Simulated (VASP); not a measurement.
# ThS (P6_3/mmc) in VASP: further runs

ThS is run at these levels: LDA; tasks: relaxation of shape and atoms at fixed volume, single point.

Everything below comes from runs of VASP 6.6.1. Logs are shortened: lines on timing, memory, paths and dates and some standing lists are left out, and cuts for length are marked.

### 1 The cell of the first run

The structure is hexagonal, space group P6_3/mmc (No. 194). Conventional cell: a = 3.627 Å, b = 3.627 Å, c = 7.888 Å, α = 90.00°, β = 90.00°, γ = 120.00°. Within 4.0 Å of Th (site symmetry -3m) lie 6 S at 2.88 Å and 8 Th at 3.63 to 3.94 Å. Within 3.8 Å of S (site symmetry -6m2) lie 6 Th at 2.88 Å and 6 S at 3.63 Å.

### 2 Relaxation of shape and atoms at fixed volume, LDA

File INCAR:

```
SYSTEM = ThS
ALGO = Normal
EDIFF = 1E-6
EDIFFG = -0.01
ENCUT = 600
GGA = CA
IBRION = 2
ISIF = 4
ISMEAR = 0
LASPH = .True.
LCHARG = .False.
LREAL = .False.
LWAVE = .False.
NELM = 100
NSW = 60
PREC = Accurate
SIGMA = 0.05
```

File KPOINTS:

```
k-points
0
Gamma
  10 10 4
  0 0 0
```

File POSCAR:

```
ThS
1.0
    3.6272960248      0.0000000000      0.0000000000
   -1.8136480124      3.1413305045      0.0000000000
    0.0000000000      0.0000000000      7.8877828974
Th S
2 2
Direct
    0.0000000000      0.0000000000      0.0000000000
    0.0000000000      0.0000000000      0.5000000000
    0.3333333333      0.6666666667      0.2500000000
    0.6666666667      0.3333333333      0.7500000000
```

Potentials or basis: VASP PAW LDA potentials, release 64 (Th, S).

Run with:

```
cat potpaw_LDA.64/Th/POTCAR potpaw_LDA.64/S/POTCAR > POTCAR
mpirun -np 1 vasp_std > vasp.out
```

OUTCAR:

```text
SYSTEM = ThS
   EDIFF = 1E-6
   EDIFFG = -0.01
   ENCUT = 600
   GGA = CA
   IBRION = 2
   ISIF = 4
   ISMEAR = 0
   LASPH = .True.
   LREAL = .False.
   NELM = 100
   NSW = 60
   PREC = Accurate

 ion  position               nearest neighbor table
   1  0.000  0.000  0.000-   3 2.88   4 2.88   3 2.88   4 2.88   4 2.88   3 2.88
   2  0.000  0.000  0.500-   3 2.88   4 2.88   3 2.88   4 2.88   4 2.88   3 2.88
   3  0.333  0.667  0.250-   1 2.88   2 2.88   1 2.88   2 2.88   1 2.88   2 2.88
   4  0.667  0.333  0.750-   1 2.88   2 2.88   1 2.88   2 2.88   1 2.88   2 2.88

  LATTYP: Found a hexagonal cell.
 ALAT       =     3.6272960248
 C/A-ratio  =     2.1745627717

  Lattice vectors:

 A1 = (   3.6272960248,   0.0000000000,   0.0000000000)
 A2 = (  -1.8136480124,   3.1413305045,   0.0000000000)
 A3 = (   0.0000000000,   0.0000000000,   7.8877828974)

Analysis of symmetry for initial positions (statically):
=====================================================================
 Subroutine PRICEL returns:
 Original cell was already a primitive cell.

 Routine SETGRP: Setting up the symmetry group for a
 hexagonal supercell.

 Subroutine GETGRP returns: Found 24 space group operations
 (whereof 12 operations were pure point group operations)
 out of a pool of 24 trial point group operations.

The static configuration has the point symmetry D_3d.
 The point group associated with its full space group is D_6h.

Analysis of symmetry for dynamics (positions and initial velocities):
=====================================================================
 Subroutine PRICEL returns:
 Original cell was already a primitive cell.

 Routine SETGRP: Setting up the symmetry group for a
 hexagonal supercell.

 Subroutine GETGRP returns: Found 24 space group operations
 (whereof 12 operations were pure point group operations)
 out of a pool of 24 trial point group operations.

The dynamic configuration has the point symmetry D_3d.
 The point group associated with its full space group is D_6h.

 Subroutine INISYM returns: Found 24 space group operations
 (whereof 12 operations are pure point group operations),
 and found     1 'primitive' translations

----------------------------------------------------------------------------------------

                                     Primitive cell

  volume of cell :      89.8776

  direct lattice vectors                    reciprocal lattice vectors
     3.627296025  0.000000000  0.000000000     0.275687452  0.159168225  0.000000000
    -1.813648012  3.141330504  0.000000000     0.000000000  0.318336450  0.000000000
     0.000000000  0.000000000  7.887782897     0.000000000  0.000000000  0.126778337

  length of vectors
     3.627296025  3.627296025  7.887782897     0.318336450  0.318336450  0.126778337

  position of ions in fractional coordinates (direct lattice)
     0.000000000  0.000000000  0.000000000
     0.000000000  0.000000000  0.500000000
     0.333333333  0.666666667  0.250000000
     0.666666667  0.333333333  0.750000000

  ion indices of the primitive-cell ions
   primitive index   ion index
                 1           1
                 2           2
                 3           3
                 4           4

----------------------------------------------------------------------------------------

 KPOINTS: k-points

Automatic generation of k-mesh.
 Grid dimensions read from file:
 generate k-points for:   10   10    4

 Generating k-lattice:

  Cartesian coordinates                     Fractional coordinates (reciprocal lattice)
     0.027568745  0.015916822  0.000000000     0.100000000 -0.000000000  0.000000000
     0.000000000  0.031833645  0.000000000     0.000000000  0.100000000  0.000000000
     0.000000000  0.000000000  0.031694584     0.000000000  0.000000000  0.250000000

  Length of vectors
     0.031833645  0.031833645  0.031694584

  Shift w.r.t. Gamma in fractional coordinates (k-lattice)
     0.000000000  0.000000000  0.000000000

 Subroutine IBZKPT returns following result:
 ===========================================

 Found     42 irreducible k-points:

 Following reciprocal coordinates:
            Coordinates               Weight
  0.000000  0.000000  0.000000      1.000000
  0.100000  0.000000  0.000000      6.000000
  0.200000  0.000000  0.000000      6.000000
  0.300000  0.000000  0.000000      6.000000
  0.400000  0.000000  0.000000      6.000000
  0.500000  0.000000  0.000000      3.000000
[... 16 lines left out ...]
  0.300000  0.100000  0.250000     24.000000
  0.400000  0.100000  0.250000     24.000000
 [... further k-points ...]
   k-points           NKPTS =     42   k-points in BZ     NKDIM =     42   number of bands    NBANDS=     22
   number of dos      NEDOS =    301   number of ions     NIONS =      4
   total plane-waves  NPLWV =  57600
   dimension x,y,z NGX =    30 NGY =   30 NGZ =   64
   dimension x,y,z NGXF=    60 NGYF=   60 NGZF=  128
   ions per type =               2   2
   NGX,Y,Z   is equivalent  to a cutoff of  13.75, 13.75, 13.49 a.u.
   NGXF,Y,Z  is equivalent  to a cutoff of  27.50, 27.50, 26.98 a.u.
 SYSTEM =  ThS
   PREC   = accura    normal or accurate (medium, high low for compatibility)
   ISTART =      0    job   : 0-new  1-cont  2-samecut
   ICHARG =      2    charge: 1-file 2-atom 10-const
   ISPIN  =      1    spin polarized calculation?
   LNONCOLLINEAR =      F non collinear calculations
   LSORBIT =      F    spin-orbit coupling
   LASPH  =      T    aspherical Exc in radial PAW
   ENCUT  =  600.0 eV  44.10 Ry    6.64 a.u.   7.24  7.24 15.75*2*pi/ulx,y,z
   NELM   =    100;   NELMIN=  2; NELMDL= -5     # of ELM steps
   EDIFF  = 0.1E-05   stopping-criterion for ELM
   LREAL  =      F    real-space projection
   EDIFFG = -.1E-01   stopping-criterion for IOM
   NSW    =     60    number of steps for IOM
   IBRION =      2    ionic relax: 0-MD 1-quasi-New 2-CG
   NFREE  =      1    steps in history (QN), initial steepest desc. (CG)
   ISIF   =      4    stress and relaxation
   ISYM   =      2    0-nonsym 1-usesym 2-fastsym
   POTIM  = 0.5000    time-step for ionic-motion
   TEBEG  =    0.0;   TEEND  =   0.0 temperature during run
   PSTRESS=    0.0 pullay stress
   NELECT =      36.0000    total number of electrons
   NUPDOWN=      -1.0000    fix difference up-down
   EMIN   =  10.00;   EMAX   =-10.00  energy-range for DOS
[... 5 lines left out ...]
     AMIX     =   0.40;   BMIX     =  1.00
     AMIX_MAG =   1.60;   BMIX_MAG =  1.00
  volume/ion in A,a.u.               =      22.47       151.63
  Fermi-wavevector in a.u.,A,eV,Ry     =   1.206772  2.280468 19.814138  1.456298
  Thomas-Fermi vector in A             =   2.342429
   LORBIT       =      0    0 simple, 1 ext, 2 COOP (PROOUT), +10 PAW based schemes
   GGA     = CA    functional components
   LHFCALC =     F    Hartree Fock is set to
   AEXX    =    0.0000 exact exchange contribution
   IVDW    =     0    specifies the selected vdW correction
   LEPSILON=     F    determine dielectric tensor
   LRPA    =     F    only Hartree local field effects (RPA)
 conjugate gradient relaxation of ions
 non-spin polarized calculation
 Gauss-broadening in eV      SIGMA  =   0.05
  energy-cutoff  :      600.00
  volume of cell :       89.88
 maximum number of plane-waves:      3038
 NGX is ok and might be reduce to    30
   NGX = 15   NGY = 15   NGZ = 31

--------------------------------------- Ionic step        1  -------------------------------------------

 number of electron      36.0000001 magnetization

 Free energy of the ion-electron system (eV)
  ---------------------------------------------------
  ext. energy  EPLUGINS =         0.00000000
  ---------------------------------------------------
  free energy    TOTEN  =       -33.01647894 eV

  energy without entropy =      -33.01261324  energy(sigma->0) =      -33.01454609

------------------------ aborting loop because EDIFF is reached ----------------------------------------

  FORCE on cell =-STRESS in cart. coord.  units (eV):
  Direction    XX          YY          ZZ          XY          YZ          ZX
  --------------------------------------------------------------------------------------
  -------------------------------------------------------------------------------------
  Total        0.2005181      0.2005181      0.2852985      0.0000000      0.0000000      0.0000000
  in kB        3.5744780      3.5744780      5.0857904      0.0000000      0.0000000      0.0000000
  external PRESSURE =       4.0782488 kB  Pullay stress =       0.0000000 kB

 VOLUME and BASIS-vectors are now :
 -----------------------------------------------------------------------------
  energy-cutoff  :      600.00
  volume of cell :       89.88
      direct lattice vectors                 reciprocal lattice vectors
     3.627296025  0.000000000  0.000000000     0.275687452  0.159168225  0.000000000
    -1.813648012  3.141330504  0.000000000     0.000000000  0.318336450  0.000000000
     0.000000000  0.000000000  7.887782897     0.000000000  0.000000000  0.126778337

 POSITION                                       TOTAL-FORCE (eV/Angst)
 -----------------------------------------------------------------------------------
      0.00000      0.00000      0.00000         0.000000      0.000000      0.000000
      0.00000      0.00000      3.94389         0.000000      0.000000      0.000000
     -0.00000      2.09422      1.97195         0.000000      0.000000     -0.000000
      1.81365      1.04711      5.91584        -0.000000      0.000000      0.000000
 -----------------------------------------------------------------------------------
    total drift:                               -0.000000      0.000000     -0.000000

  FREE ENERGIE OF THE ION-ELECTRON SYSTEM (eV)
  ---------------------------------------------------
  free  energy   TOTEN  =       -33.0164789428 eV

  energy  without entropy=      -33.0126132401  energy(sigma->0) =      -33.01454609

--------------------------------------- Ionic step        2  -------------------------------------------

 number of electron      36.0000001 magnetization

 Free energy of the ion-electron system (eV)
  ---------------------------------------------------
  ext. energy  EPLUGINS =         0.00000000
  ---------------------------------------------------
  free energy    TOTEN  =       -33.01651252 eV

  energy without entropy =      -33.01265836  energy(sigma->0) =      -33.01458544

 E-fermi :   8.5618     XC(G=0): -11.3172

 val. band max:        8.5467788235   @ k =   0.2000   0.1000   0.2500
 cond. band min:       8.5955012083   @ k =   0.1000   0.1000   0.5000
 fundamental gap:      0.0487223848
 Fermi energy:         8.5617882776

 k-point     1 :       0.0000    0.0000    0.0000
  band No.  band energies     occupation
      1     -30.9327      2.00000
      2     -30.9023      2.00000
      3     -10.4700      2.00000
      4      -9.0573      2.00000
      5      -8.2393      2.00000
      6      -8.2393      2.00000
[... 14 lines left out ...]
     21       9.7402      0.00000
     22       9.8098      0.00000

 k-point     2 :       0.1000    0.0000    0.0000
  band No.  band energies     occupation
      1     -30.9195      2.00000
      2     -30.8895      2.00000
      3     -10.3950      2.00000
      4      -9.0222      2.00000
      5      -8.5447      2.00000
      6      -8.3669      2.00000
[... 14 lines left out ...]
     21       9.6082      0.00000
     22       9.7651      0.00000
[... 523 lines left out ...]
     21       9.7247      0.00000
     22      10.2525      0.00000

 k-point    24 :       0.4000    0.1000    0.2500
  band No.  band energies     occupation
      1     -30.7883      2.00000
      2     -30.7699      2.00000
      3     -10.2477      2.00000
      4      -9.9459      2.00000
      5      -9.3550      2.00000
      6      -8.8339      2.00000
[... 14 lines left out ...]
     21      10.1053      0.00000
     22      10.2461      0.00000

 [... further k-points ...]

------------------------ aborting loop because EDIFF is reached ----------------------------------------

  FORCE on cell =-STRESS in cart. coord.  units (eV):
  Direction    XX          YY          ZZ          XY          YZ          ZX
  --------------------------------------------------------------------------------------
  -------------------------------------------------------------------------------------
  Total        0.2108179      0.2108179      0.2316497      0.0000000     -0.0000000      0.0000000
  in kB        3.7580847      3.7580847      4.1294360      0.0000000     -0.0000000      0.0000000
  external PRESSURE =       3.8818685 kB  Pullay stress =       0.0000000 kB

 VOLUME and BASIS-vectors are now :
 -----------------------------------------------------------------------------
  energy-cutoff  :      600.00
  volume of cell :       89.88
      direct lattice vectors                 reciprocal lattice vectors
     3.626060134  0.000000000  0.000000000     0.275781417  0.159222475 -0.000000000
    -1.813030067  3.140260191  0.000000000     0.000000000  0.318444950 -0.000000000
     0.000000000  0.000000000  7.893160692     0.000000000 -0.000000000  0.126691960

 POSITION                                       TOTAL-FORCE (eV/Angst)
 -----------------------------------------------------------------------------------
      0.00000      0.00000      0.00000         0.000000      0.000000     -0.000000
      0.00000      0.00000      3.94658         0.000000      0.000000     -0.000000
     -0.00000      2.09351      1.97329         0.000000     -0.000000      0.000000
      1.81303      1.04675      5.91987        -0.000000      0.000000     -0.000000
 -----------------------------------------------------------------------------------
    total drift:                               -0.000000      0.000000     -0.000000

  FREE ENERGIE OF THE ION-ELECTRON SYSTEM (eV)
  ---------------------------------------------------
  free  energy   TOTEN  =       -33.0165125240 eV

  energy  without entropy=      -33.0126583617  energy(sigma->0) =      -33.01458544

 reached required accuracy - stopping structural energy minimisation
```

Run time: 2.5 min. Hardware: 1 thread of Intel Xeon Platinum 8259CL at 2.50GHz (Skylake/Cascade Lake), shared host; peak memory 0.27 GiB.

Results:

```yaml
Free_energy: -33.0165 eV
Energy_gained_by_relaxing: 0.0 meV/atom
Ionic_steps: 2
Pressure_after_relaxing: 0.4 GPa
Band_gap_on_the_k_mesh: zero (bands 18 and 19 overlap by 0.56 eV)
```

Final structure:
```
Th S
1.0
     3.62606    0.00000    0.00000
    -1.81303    3.14026    0.00000
     0.00000    0.00000    7.89316
Th S
2 2
Direct
  0.00000 0.00000 0.00000
  0.00000 0.00000 0.50000
  0.33333 0.66667 0.25000
  0.66667 0.33333 0.75000
```

Caveat: spin-orbit coupling is left out, which moves the levels of the heavy elements.

### 3 Single point, LDA

This run uses another cell than the first one, of 25.11 Å³/atom.

File INCAR:

```
PREC = Accurate
ENCUT = 520
EDIFF = 1E-6
ISMEAR = 0
SIGMA = 0.05
LREAL = F
LASPH = T
NELM = 100
ALGO = Normal
ISIF = 2
LWAVE = F
LCHARG = F
NBANDS = 26
```

File KPOINTS:

```
Automatic mesh
0
Gamma
  6 6 4
```

File POSCAR:

```
ThS
1.0
    4.3657213701      0.0000000000      0.0000000000
   -2.1828606850      3.7808256124      0.0000000000
    0.0000000000      0.0000000000      6.0847467783
Th S
2 2
Direct
    0.0000000000      0.0000000000      0.0000000000
    0.0000000000      0.0000000000      0.5000000000
    0.3333333333      0.6666666667      0.2500000000
    0.6666666667      0.3333333333      0.7500000000
```

Potentials or basis: VASP PAW LDA potentials, release 64 (Th, S).

Run with:

```
cat potpaw_LDA.64/Th/POTCAR potpaw_LDA.64/S/POTCAR > POTCAR
mpirun -np 1 vasp_std > vasp.out
```

Run time: 43 s. Hardware: 1 thread of Intel Xeon Platinum 8259CL at 2.50GHz (Skylake/Cascade Lake), shared host; peak memory 0.21 GiB.

It converged, with:

```
Free energy            : -31.4993 eV
Pressure               : -3.6 GPa
Band gap on the k mesh : zero (bands 18 and 19 overlap by 1.44 eV)
```

Stress tensor (GPa, compression positive):
```
-10.76   0.00   0.00
  0.00 -10.76   0.00
  0.00   0.00  10.67
```

Levels at points of the mesh, in eV from the Fermi level:
| k point | band 15 | band 16 | band 17 | band 18 | band 19 | band 20 | band 21 | band 22 |
| --- | --- | --- | --- | --- | --- | --- | --- | --- |
| (0.00, 0.00, 0.00) | -3.58 | -3.23 | -1.74 | -0.78 | -0.78 | 0.49 | 0.75 | 0.75 |
| (0.50, 0.00, 0.00) | -3.55 | -3.53 | -1.91 | 0.66 | 0.70 | 1.10 | 1.11 | 1.59 |
| (0.00, 0.00, 0.50) | -4.68 | -4.68 | 0.28 | 0.28 | 0.28 | 0.28 | 0.99 | 0.99 |
| (0.50, 0.00, 0.50) | -3.85 | -3.85 | 0.20 | 0.20 | 1.13 | 1.13 | 1.23 | 1.23 |

Caveat: the stress differs along the axes, from -11 to 11 GPa; spin-orbit coupling is left out, which moves the levels of the heavy elements.

### 4 Single point, LDA (22.06 Å³/atom)

This run uses another cell than the first one, of 22.06 Å³/atom.

File INCAR:

```
ALGO = Normal ; EDIFF = 1E-6
ENCUT = 520 ; ISIF = 2
ISMEAR = 0 ; LASPH = True
LCHARG = False ; LREAL = False
LWAVE = False ; NBANDS = 26
NELM = 100 ; PREC = Accurate
SIGMA = 0.05
```

File KPOINTS:

```
k-points
0
Gamma
  10 10 4
```

File POSCAR:

```
ThS
1.0
    3.5979259981      0.0000000000      0.0000000000
   -1.7989629991      3.1158953152      0.0000000000
    0.0000000000      0.0000000000      7.8696796694
Th S
2 2
Direct
    0.0000000000      0.0000000000      0.0000000000
    0.0000000000      0.0000000000      0.5000000000
    0.3333333333      0.6666666667      0.2500000000
    0.6666666667      0.3333333333      0.7500000000
```

Run with:

```
cat potpaw_LDA.64/Th/POTCAR potpaw_LDA.64/S/POTCAR > POTCAR
mpirun -np 1 vasp_std > vasp.out
```

Run time: 2.4 min. Hardware: 1 thread of Intel Xeon Platinum 8259CL at 2.50GHz (Skylake/Cascade Lake), shared host; peak memory 0.23 GiB.

The run converged. Its results:

```yaml
Free_energy: -33.0003 eV
Pressure: 2.6 GPa
Band_gap_on_the_k_mesh: zero (bands 18 and 19 overlap by 0.59 eV)
```

Levels at points of the mesh, in eV from the Fermi level:
| k point | band 14 | band 15 | band 16 | band 17 | band 18 | band 19 | band 20 | band 21 | band 22 | band 23 |
| --- | --- | --- | --- | --- | --- | --- | --- | --- | --- | --- |
| (0.00, 0.00, 0.00) | -3.57 | -2.82 | -2.82 | -2.58 | 0.27 | 0.73 | 0.73 | 1.19 | 1.27 | 1.53 |
| (0.50, 0.00, 0.00) | -4.07 | -3.21 | -2.94 | -2.20 | -1.37 | 1.10 | 1.71 | 1.72 | 1.80 | 1.92 |
| (0.00, 0.00, 0.50) | -3.26 | -3.26 | -3.26 | -1.23 | -1.23 | 0.98 | 0.98 | 1.24 | 1.24 | 1.24 |
| (0.50, 0.00, 0.50) | -4.75 | -3.69 | -3.69 | -1.30 | -1.30 | 1.24 | 1.24 | 1.75 | 1.75 | 1.82 |

Caveat: spin-orbit coupling is left out, which moves the levels of the heavy elements.

### 5 Summary

```csv
task,cell,k mesh,cutoff (eV),gap on the mesh (eV),pressure (GPa)
relaxation of shape and atoms at fixed volume,"relaxed from a = 3.627, b = 3.627, c = 7.888 Å, angles 90.0, 90.0, 120.0°, 4 atoms",10 × 10 × 4,600,none,0.4
single point,"a = 4.366, b = 4.366, c = 6.085 Å, angles 90.0, 90.0, 120.0°, 4 atoms",6 × 6 × 4,520,none,-3.6
single point,"a = 3.598, b = 3.598, c = 7.870 Å, angles 90.0, 90.0, 120.0°, 4 atoms",10 × 10 × 4,520,none,2.6
```

Alike in all rows: level LDA; potentials or basis VASP PAW LDA potentials, release 64 (Th, S); no spin polarisation; smearing gaussian 0.05 eV.

Caveats: spin-orbit coupling is left out, which moves the levels of the heavy elements; the stress differs along the axes, from -11 to 11 GPa (at least some runs).

Absolute energies hang on the potentials; compare differences alone.

The gap in the log of VASP goes by the Fermi energy; the results here count the filled bands.